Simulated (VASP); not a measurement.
# SnGeH in VASP: notebook

The runs below take SnGeH through single point, with PBE+D3(BJ).

Everything below comes from runs of VASP 6.6.1. Logs are shortened: lines on timing, memory, paths and dates and some standing lists are left out, and cuts for length are marked.

## 1. The cell of the first run

The cell holds a slab with vacuum, 3 atoms: a = 4.338 Å, b = 4.338 Å, c = 16.277 Å, α = 90.00°, β = 90.00°, γ = 120.00°.

## 2. Single point, PBE+D3(BJ), collinear spin

Input file INCAR:

```
PREC = Accurate
ENCUT = 410
EDIFF = 1E-6
ISMEAR = 0
SIGMA = 0.05
LREAL = False
LASPH = True
NELM = 200
ALGO = Normal
ISIF = 2
LWAVE = False
LCHARG = False
ISPIN = 2
MAGMOM = 0 0 1
LORBIT = 11
LDIPOL = True
IDIPOL = 3
DIPOL = 0.5 0.5 0.300
GGA = PE
IVDW = 12
NBANDS = 26
GGA_COMPAT = False
NELMDL = -8
```

Input file KPOINTS:

```
Automatic mesh
0
Gamma
  6 6 1
```

Input file POSCAR:

```
SnGeH
1.0
    4.3384064002      0.0000000000      0.0000000000
   -2.1692032001      3.7571701546      0.0000000000
    0.0000000000      0.0000000000     16.2770937328
Ge Sn H
1 1 1
Direct
    0.3333333333      0.6666666667      0.2934856683
    0.6666666667      0.3333333333      0.2457441154
    0.5555555556      1.5555555556      0.3611171416
```

Potentials or basis: VASP PAW PBE potentials, release 64 (Ge_d, Sn_d, H).

Run with:

```sh
cat potpaw_PBE.64/Ge_d/POTCAR potpaw_PBE.64/Sn_d/POTCAR potpaw_PBE.64/H/POTCAR > POTCAR
mpirun -np 1 vasp_std > vasp.out
```

OUTCAR:

```text
PREC = Accurate
   ENCUT = 410
   EDIFF = 1E-6
   ISMEAR = 0
   LREAL = False
   LASPH = True
   NELM = 200
   ISIF = 2
   ISPIN = 2
   LORBIT = 11
   GGA = PE
   IVDW = 12
   NELMDL = -8
 IVDW          = 12

 ion  position               nearest neighbor table
   1  0.333  0.667  0.293-   3 1.68   2 2.62   2 2.62   2 2.62
   2  0.667  0.333  0.246-   3 2.27   1 2.62   1 2.62   1 2.62
   3  0.556  0.556  0.361-   1 1.68   2 2.27

  LATTYP: Found a hexagonal cell.
 ALAT       =     4.3384064002
 C/A-ratio  =     3.7518600683

  Lattice vectors:

 A1 = (   4.3384064002,   0.0000000000,   0.0000000000)
 A2 = (  -2.1692032001,   3.7571701546,   0.0000000000)
 A3 = (   0.0000000000,   0.0000000000,  16.2770937328)

Analysis of symmetry for initial positions (statically):
=====================================================================
 Subroutine PRICEL returns:
 Original cell was already a primitive cell.

 Routine SETGRP: Setting up the symmetry group for a
 hexagonal supercell.

 Subroutine GETGRP returns: Found  1 space group operations
 (whereof  1 operations were pure point group operations)
 out of a pool of 24 trial point group operations.

The static configuration has the point symmetry C_1 .

Analysis of symmetry for dynamics (positions and initial velocities):
=====================================================================
 Subroutine PRICEL returns:
 Original cell was already a primitive cell.

 Routine SETGRP: Setting up the symmetry group for a
 hexagonal supercell.

 Subroutine GETGRP returns: Found  1 space group operations
 (whereof  1 operations were pure point group operations)
 out of a pool of 24 trial point group operations.

The dynamic configuration has the point symmetry C_1 .

Analysis of structural, dynamic, and magnetic symmetry:
=====================================================================
 Subroutine PRICEL returns:
 Original cell was already a primitive cell.

 Routine SETGRP: Setting up the symmetry group for a
 hexagonal supercell.

 Subroutine GETGRP returns: Found  1 space group operations
 (whereof  1 operations were pure point group operations)
 out of a pool of 24 trial point group operations.

The overall configuration has the point symmetry C_1 .

 Subroutine INISYM returns: Found  1 space group operations
 (whereof  1 operations are pure point group operations),
 and found     1 'primitive' translations

----------------------------------------------------------------------------------------

                                     Primitive cell
[... 119 lines left out ...]
 spin polarized calculation
 Gauss-broadening in eV      SIGMA  =   0.05
  energy-cutoff  :      410.00
  volume of cell :      265.32
 maximum number of plane-waves:      5031
 NGX is ok and might be reduce to    30
   NGX = 15   NGY = 15   NGZ = 53

 number of electron      28.9999979 magnetization       0.0003434

 dipolmoment           0.000000      0.000000      0.035955 electrons x Angstroem

 Free energy of the ion-electron system (eV)
  ---------------------------------------------------
  ext. energy  EPLUGINS =         0.00000000
  ---------------------------------------------------
  free energy    TOTEN  =        -9.98453792 eV

  energy without entropy =       -9.98214181  energy(sigma->0) =       -9.98333986

 E-fermi :  -1.8360     XC(G=0):  -2.9069

 val. band max:       -1.9205715054   @ k =   0.0000   0.5000   0.0000
 cond. band min:      -1.8311813160   @ k =   0.5000   0.0000   0.0000
 fundamental gap:      0.0893901894
 Fermi energy:        -1.8360340083

 spin component 1

 k-point     1 :       0.0000    0.0000    0.0000
  band No.  band energies     occupation
      1     -26.7090      1.00000
      2     -26.7031      1.00000
      3     -26.6924      1.00000
      4     -26.6651      1.00000
      5     -26.6548      1.00000
      6     -23.6587      1.00000
[... 569 lines left out ...]
     25       5.7175      0.00000
     26       5.8100      0.00000
 Fermi energy:        -1.8360340083

 spin component 2

 k-point     1 :       0.0000    0.0000    0.0000
  band No.  band energies     occupation
      1     -26.7090      1.00000
      2     -26.7031      1.00000
      3     -26.6924      1.00000
      4     -26.6651      1.00000
      5     -26.6548      1.00000
      6     -23.6587      1.00000
[... 569 lines left out ...]
     25       5.7092      0.00000
     26       5.8314      0.00000

------------------------ aborting loop because EDIFF is reached ----------------------------------------

 vacuum level on the upper side and lower side of the slab       (xc-potential included)         0.194        -0.190

 Edisp (eV)   -0.33063

 E8    (eV) :    -0.1560

  FORCE on cell =-STRESS in cart. coord.  units (eV):
  Direction    XX          YY          ZZ          XY          YZ          ZX
  --------------------------------------------------------------------------------------
  -------------------------------------------------------------------------------------
  Total       0.98882     1.27562     0.49671     0.13760     0.53973    -1.02473
  in kB       5.97115     7.70307     2.99949     0.83091     3.25924    -6.18802
  external pressure =        5.56 kB  Pullay stress =        0.00 kB

 VOLUME and BASIS-vectors are now :
 -----------------------------------------------------------------------------
  energy-cutoff  :      410.00
  volume of cell :      265.32
      direct lattice vectors                 reciprocal lattice vectors
     4.338406400  0.000000000  0.000000000     0.230499383  0.133078881  0.000000000
    -2.169203200  3.757170155  0.000000000     0.000000000  0.266157762  0.000000000
     0.000000000  0.000000000 16.277093733     0.000000000  0.000000000  0.061436029

 POSITION                                       TOTAL-FORCE (eV/Angst)
 -----------------------------------------------------------------------------------
     -0.00000      2.50478      4.77709         0.059042      0.338187      0.781921
      2.16920      1.25239      4.00000         0.511280     -0.485623     -0.781675
      1.20511      2.08732      5.87794        -0.570322      0.147436     -0.000246
 -----------------------------------------------------------------------------------
    total drift:                                0.000047     -0.000089     -0.000942

  FREE ENERGIE OF THE ION-ELECTRON SYSTEM (eV)
  ---------------------------------------------------
  free  energy   TOTEN  =       -10.3151647160 eV

  energy  without entropy=      -10.3127686038  energy(sigma->0) =      -10.31396666

 vacuum level on the upper side and lower side of the slab         2.310         1.911

 total charge

# of ion       s       p       d       tot
------------------------------------------
    1        1.157   1.207  10.012  12.376
    2        1.238   1.076   9.981  12.295
    3        0.494   0.012   0.000   0.506
--------------------------------------------------
tot          2.888   2.294  19.994  25.176

 magnetization (x)

# of ion       s       p       d       tot
------------------------------------------
    1        0.000   0.000   0.000   0.000
    2        0.000   0.000   0.000   0.000
    3        0.000   0.000   0.000   0.000
--------------------------------------------------
tot          0.000   0.000   0.000   0.000
```

OSZICAR:

```text
N       E                     dE             d eps       ncg     rms          rms(c)
DAV:   1     0.179846352013E+03    0.17985E+03   -0.13003E+04  2416   0.101E+03
DAV:   2     0.163249435474E+02   -0.16352E+03   -0.15834E+03  2196   0.279E+02
DAV:   3    -0.766932348385E+01   -0.23994E+02   -0.23846E+02  2648   0.112E+02
[... 20 lines left out ...]
DAV:  24    -0.998445871707E+01   -0.13365E-03   -0.81972E-06  1864   0.768E-03    0.171E-03
DAV:  25    -0.998450984646E+01   -0.51129E-04   -0.35275E-06  1892   0.493E-03    0.114E-03
DAV:  26    -0.998452998879E+01   -0.20142E-04   -0.89411E-07  1910   0.319E-03    0.697E-04
DAV:  27    -0.998453580568E+01   -0.58169E-05   -0.53969E-07  1960   0.236E-03    0.424E-04
DAV:  28    -0.998453745560E+01   -0.16499E-05   -0.28165E-07  1886   0.154E-03    0.320E-04
DAV:  29    -0.998453791840E+01   -0.46280E-06   -0.40863E-08  1776   0.952E-04
   1 F= -.10315165E+02 E0= -.10313967E+02  d E =-.239611E-02  mag=     0.0002
```

Wall time 12 min (1 thread of Oxide Virtual Turin-like, shared host); peak memory 0.43 GiB.

What came out:

```yaml
Free_energy: -10.3152 eV
Largest_force: 1.053 eV/Å
Net_moment: 0.00 μB per cell
Valence_electrons_inside_the_program's_atomic_spheres: Ge 12.38; Sn 12.29; H 0.51
Dispersion_energy_per_atom: -0.110 eV
```

Forces in eV/Å, atoms in the order of the input:
```
Ge   0.059  0.338  0.782
Sn   0.511 -0.486 -0.782
H   -0.570  0.147  0.000
```

Levels at points of the mesh, in eV from the Fermi level:
Spin up:
| k point | band 11 | band 12 | band 13 | band 14 | band 15 | band 16 | band 17 | band 18 |
| --- | --- | --- | --- | --- | --- | --- | --- | --- |
| (0.00, 0.00, 0.00) | -11.31 | -5.37 | -2.22 | -0.88 | -0.53 | 1.00 | 2.67 | 2.97 |
| (0.50, 0.00, 0.00) | -9.87 | -7.24 | -4.37 | -2.09 | 0.00 | 0.68 | 2.43 | 4.89 |
| (0.00, 0.50, 0.00) | -9.89 | -7.21 | -4.29 | -2.04 | -0.08 | 0.27 | 3.03 | 4.62 |
| (0.50, 0.50, 0.00) | -9.39 | -8.28 | -2.91 | -2.20 | -1.64 | 1.02 | 3.61 | 4.53 |
Spin down:
```
           k point  band 10  band 11  band 12  band 13  band 14  band 15  band 16  band 17  band 18  band 19
(0.00, 0.00, 0.00)   -21.71   -11.31    -5.37    -2.22    -0.88    -0.53     1.00     2.67     2.97     3.68
(0.50, 0.00, 0.00)   -21.71    -9.87    -7.24    -4.37    -2.09     0.01     0.68     2.43     4.89     5.28
(0.00, 0.50, 0.00)   -21.70    -9.89    -7.21    -4.29    -2.04    -0.08     0.27     3.03     4.62     5.24
(0.50, 0.50, 0.00)   -21.71    -9.39    -8.28    -2.91    -2.20    -1.64     1.02     3.61     4.53     5.46
```

Caveat: spin-orbit coupling is left out, which moves the levels of the heavy elements.

## 3. Single point, PBE+D3(BJ), collinear spin

Input file INCAR:

```
  PREC = Accurate
  ENCUT = 410
  EDIFF = 1E-6
  ISMEAR = 0
  SIGMA = 0.05
  LREAL = False
  LASPH = True
  NELM = 200
  ALGO = Normal
  ISIF = 2
  LWAVE = False
  LCHARG = True
  ISPIN = 2
  MAGMOM = 0 0 1
  LORBIT = 11
  LDIPOL = True
  IDIPOL = 3
  DIPOL = 0.5 0.5 0.300
  GGA = PE
  IVDW = 12
  LELF = True
  LVHAR = True
  LVACPOTAV = True
  NBANDS = 26
  GGA_COMPAT = False
  NELMDL = -8
```

Input file KPOINTS:

```
regular mesh
0
Gamma
  6 6 1
```

POSCAR: that of step 2 with these lines changed.

```diff
@@ -10,2 +10,2 @@
     0.6666666667      0.3333333333      0.2457441154
-    0.5555555556      1.5555555556      0.3611171416
+    1.2222222222      0.8888888889      0.3600626784
```

Potentials or basis: VASP PAW PBE potentials, release 64 (Ge_d, Sn_d, H).

Run with:

```sh
cat potpaw_PBE.64/Ge_d/POTCAR potpaw_PBE.64/Sn_d/POTCAR potpaw_PBE.64/H/POTCAR > POTCAR
mpirun -np 1 vasp_std > vasp.out
```

Run time: 9.8 min. Hardware: 1 thread of Oxide Virtual Turin-like, shared host; peak memory 0.44 GiB.

It converged, with:

- Free energy: -10.2171 eV
- Largest force: 1.359 eV/Å
- Net moment: 0.00 μB per cell
- Valence electrons inside the program's atomic spheres: Ge 12.39; Sn 12.28; H 0.50
- Dispersion energy per atom: -0.113 eV

Forces on the atoms (eV/Å):
```
Ge  -1.049  0.467  0.727
Sn   0.433 -0.058 -0.731
H    0.615 -0.409  0.004
```

Levels at points of the mesh, in eV from the Fermi level:
Spin up:
| k point | band 13 | band 14 | band 15 | band 16 | band 17 | band 18 |
| --- | --- | --- | --- | --- | --- | --- |
| (0.00, 0.00, 0.00) | -1.56 | -0.64 | -0.16 | 0.83 | 2.47 | 3.30 |
| (0.50, 0.00, 0.00) | -3.56 | -1.65 | -0.64 | 0.82 | 3.70 | 4.57 |
| (0.00, 0.50, 0.00) | -3.27 | -1.60 | -1.01 | 1.09 | 3.63 | 4.66 |
| (0.50, 0.50, 0.00) | -3.88 | -2.01 | 0.26 | 1.09 | 2.27 | 5.32 |
Spin down:
| k point | band 13 | band 14 | band 15 | band 16 | band 17 | band 18 |
| --- | --- | --- | --- | --- | --- | --- |
| (0.00, 0.00, 0.00) | -1.56 | -0.64 | -0.16 | 0.83 | 2.47 | 3.30 |
| (0.50, 0.00, 0.00) | -3.56 | -1.65 | -0.64 | 0.82 | 3.70 | 4.57 |
| (0.00, 0.50, 0.00) | -3.27 | -1.60 | -1.01 | 1.09 | 3.63 | 4.66 |
| (0.50, 0.50, 0.00) | -3.88 | -2.01 | 0.26 | 1.09 | 2.27 | 5.32 |

Caveat: spin-orbit coupling is left out, which moves the levels of the heavy elements.
